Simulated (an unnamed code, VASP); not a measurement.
**Two plane-wave programs on GaAs**

```xyz
2
Lattice="0.0000 2.8331 2.8331 2.8331 0.0000 2.8331 2.8331 2.8331 0.0000" Properties=species:S:1:pos:R:3 pbc="T T T"
Ga    0.0000    0.0000    0.0000
As    1.4165    1.4165    1.4165
```

Alike in both runs: task single point; functional PBE-based screened hybrid with a share of 0.2 of exact exchange and HFSCREEN = 0.2078; k mesh 4 × 4 × 4; no spin polarisation.

```csv
,VASP,unnamed code
version,VASP 6.6.1,unnamed code
potentials or method,"VASP PAW PBE potentials, release 64 (Ga_d, As)",plane waves
plane-wave cutoff (eV),520,420
occupations,"gaussian, width 0.01 eV",fixed
valence electrons in the cell,18,28
```

```tsv
	VASP	unnamed code	unnamed code less VASP
gap on the k mesh at the Fermi level (eV)	1.21	1.21	+0.002
pressure (GPa)	1.3	1.3	+0.06
```

VASP's potentials were made for PBE, not for PBE-based screened hybrid. VASP's potentials hold 18 valence electrons a cell and the unnamed code's 28, so a difference there can come from the potentials and not from the codes. The unnamed code's warnings: stress exchange threshold loose, stress scf threshold loose.

The k mesh is coarse, so the values compare programs but aren't converged.

Time and hardware:

|  | VASP | unnamed code |
| --- | --- | --- |
| wall time | not given | 9.9 s |
| run on | 1 core | 4 threads |
| processor | Intel Xeon Platinum 8375C (Ice Lake) | Arm Neoverse N1 |
| launch command | `mpirun -np 1 vasp_std > vasp.out` | `dft run input.yaml --threads 4 --pin off --max-ram 3686MiB --backend cpu --events-out ev --progress --plain --runs-dir out` |

Each time is that of a single run on a shared host, so it is rough. A time includes anything else that the run computed. The unnamed code was a development build. These times show the scale of the cost.
